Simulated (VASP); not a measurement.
Runs of VASP 6.6.1 on Ir. The structure is that of space group Fm-3m (No. 225), or close to it. The cells are those of the table. 

| task | level | cell | k mesh | cutoff (eV) | gap on the mesh (eV) | pressure (GPa) |
| --- | --- | --- | --- | --- | --- | --- |
| relaxation of cell and atoms | r2SCAN | relaxed from a = 2.715 Å, angles 60.0°, 1 atom | 18 × 18 × 18 | 600 | none | 0.0 |
| single point | r2SCAN+D4 | a = 2.718 Å, angles 60.0°, 1 atom | 18 × 18 × 18 | 550 | none | -0.2 |
| single point | PBE | a = 2.718 Å, angles 60.0°, 1 atom | 18 × 18 × 18 | 500 | none | 8.1 |
| single point | r2SCAN | a = 2.718 Å, angles 90.0, 60.0, 120.0°, 1 atom | 15 × 15 × 15 | 550 | none | (a) |

Alike in all rows: potentials or basis VASP PAW PBE potentials, release 64 (Ir); no spin polarisation; smearing gaussian 0.1 eV.

**Question.** Estimate the missing entries.

**Answer.** (a) 2.4.

Caveats: spin-orbit coupling is left out, which moves the levels of the heavy elements; the PAW data sets were made with another functional, which shifts forces and pressure a little (at least some runs); the cell stands under pressure (at least some runs).

A k mesh can miss the band edges, and the runs leave out spin-orbit coupling on Ir.

A gap of «none» marks levels without a gap at the run's occupations.

Wall time of the runs: PBE single point, 12 s; r2SCAN single point, 48 s; r2SCAN+D4 single point, 71 s; r2SCAN cell relaxation, 3.3 min. They ran on one MPI rank of Intel Xeon (Emerald Rapids) or Intel Xeon 8481C. Launch command: `mpirun -np 1 vasp_std > vasp.out`. This isn't a like-for-like benchmark. The hosts were shared with other jobs, which can slow a run.
